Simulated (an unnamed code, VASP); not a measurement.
# One calculation of Mg3SnO, two programs

```
Sn O Mg
1.0
     4.43035    0.00000    0.00000
     0.00000    4.43035    0.00000
     0.00000    0.00000    4.43035
Sn O Mg
1 1 3
Direct
  0.00000 0.00000 0.00000
  0.50000 0.50000 0.50000
  0.50000 0.50000 0.00000
  0.50000 0.00000 0.50000
  0.00000 0.50000 0.50000
```

Alike in both runs: task single point; functional r2SCAN; k mesh 6 × 6 × 6; occupations fermi-dirac, width 0.02 eV; no spin polarisation.

|  | VASP | unnamed code |
| --- | --- | --- |
| version | VASP 6.6.1 | unnamed code |
| potentials or method | VASP PAW PBE potentials, release 64 (Sn_d, O, Mg_sv) | plane waves, PAW |
| plane-wave cutoff (eV) | 920 | 500 |
| valence electrons in the cell | 50 | 50 |

```tsv
	VASP	unnamed code	unnamed code less VASP
pressure (GPa)	-3.9	-4.0	-0.16
```

VASP's potentials were made for PBE, not for r2SCAN. With one functional, cell and mesh, what is left measures potentials, basis and numerics.

How long it took:

|  | VASP | unnamed code |
| --- | --- | --- |
| wall time | not given | 5.8 s |
| run on | 1 core | 2 threads |
| processor | Intel Xeon Platinum 8488C (Sapphire Rapids) | Arm Neoverse V1 |
| launch command | `mpirun -np 1 vasp_std > vasp.out` | `dft run input.yaml --threads 2 --pin off --max-ram 3686MiB --backend cpu --events-out ev --progress --plain --runs-dir out` |

Each run was timed once on a shared host, so it is rough. A run may also have computed things that aren't shown. The unnamed code was a development build.
